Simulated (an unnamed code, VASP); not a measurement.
## Two plane-wave programs on Te2Mo

POSCAR

```
Te2Mo
1.0
    3.4506422843      0.0000000000      0.0000000000
   -1.7253211422      2.9883438775      0.0000000000
    0.0000000000      0.0000000000     21.8200000000
Te Mo
2 1
Direct
    0.6666666667      0.3333333333      0.3267101042
    0.6666666667      0.3333333333      0.4942573246
    0.3333333333      0.6666666667      0.4104417607
```

The input INCAR.step1:

```
SYSTEM = Te2Mo
ALGO = Normal
DIPOL = 0.5 0.5 0.410
EDIFF = 1E-5
ENCUT = 440
GGA = PE
GGA_COMPAT = .FALSE.
IDIPOL = 3
ISMEAR = 0
LASPH = .TRUE.
LCHARG = .FALSE.
LDIPOL = .TRUE.
LREAL = .FALSE.
LWAVE = .TRUE.
NBANDS = 20
NELM = 120
NELMDL = -8
PREC = Accurate
SIGMA = 0.04
```

File INCAR.step2:

```
SYSTEM = Te2Mo
ALGO = Normal
BPARAM = 11.95
CPARAM = 0.0093
DIPOL = 0.5 0.5 0.410
EDIFF = 1E-6
ENCUT = 440
GGA_COMPAT = .FALSE.
IDIPOL = 3
ISIF = 2
ISMEAR = 0
ISTART = 1
IVDW_NL = 2
LASPH = .TRUE.
LCHARG = .FALSE.
LDIPOL = .TRUE.
LMIXTAU = .TRUE.
LREAL = .FALSE.
LUSE_VDW = .TRUE.
LWAVE = .FALSE.
METAGGA = R2SCAN
NBANDS = 20
NELM = 120
PREC = Accurate
SIGMA = 0.04
```

The input KPOINTS:

```
k-points
0
G
  12 12 1
  0 0 0
```

Input for the unnamed code:

```yaml
crystal:
  lattice:
    - [3.4506422843, 0.0, 0.0]
    - [-1.7253211422, 2.9883438775, 0.0]
    - [0.0, 0.0, 21.82]
  atoms:
    - { symbol: Te, position: [0.6666666667, 0.3333333333, 0.3267101042] }
    - { symbol: Mo, position: [0.3333333333, 0.6666666667, 0.4104417607] }
    - { symbol: Te, position: [0.6666666667, 0.3333333333, 0.4942573246] }
basis:
  ecutwfc: 500
kpoints:
  mp_grid: { grid: [12, 12, 1] }
hamiltonian:
  xc: r2scan
  dispersion: rvv10
  pseudopotentials: { kind: paw, paw: { folder: soft_1 } }
scf:
  occupations: { method: gaussian, width: 0.04 }
  n_extra_bands: 7
  max_iter: 160
output:
  forces: true
  eigenvalues: true
  write_density: true
  write_potential: true
  elf: true
  volumetric_format: npy
efield:
  axis: 3
  dipole_correction: true
```

Alike in both runs: task single point; functional r2SCAN; dispersion rVV10; k mesh 12 × 12 × 1; occupations gaussian, width 0.04 eV; no spin polarisation.

```csv
,VASP,unnamed code
version,VASP 6.6.1,unnamed code
potentials or method,"VASP PAW PBE potentials, release 64 (Te, Mo_sv), cutoff 440 eV","scalar-relativistic, plane waves, PAW"
valence electrons in the cell,26,46
```

The unnamed code gave:

```
gap on the k mesh at the Fermi level (eV) : 1.34
least direct gap on the mesh (eV)         : 1.41
rms of the force components (eV/Å)        : 0.009
```

Task: Estimate VASP's values.

Result: gap on the k mesh at the Fermi level (eV): 1.34; least direct gap on the mesh (eV): 1.41; rms of the force components (eV/Å): 0.027.

VASP's potentials were made for PBE, not for r2SCAN. VASP's potentials hold 26 valence electrons a cell and the unnamed code's 46, so a difference there can come from the potentials and not from the codes. The unnamed code's warnings: xc potential rough in thin density.

Neither program's run includes spin-orbit coupling.

Cost of the runs:

|  | unnamed code | VASP |
| --- | --- | --- |
| wall time | 33 s | not given |
| run on | 2 threads | 1 core |
| processor | Arm Neoverse V1 | AMD EPYC 7R13 (Zen 3) |
| launch command | `dft run input.yaml --threads 2 --pin off --max-ram 5120MiB --backend cpu --events-out ev --progress --plain --runs-dir out` | `mpirun -np 1 vasp_std > vasp.out` |

Each run was timed once on a shared host, so it is rough. A time includes anything else that the run computed. The unnamed code was a development build. These times show the scale of the cost.
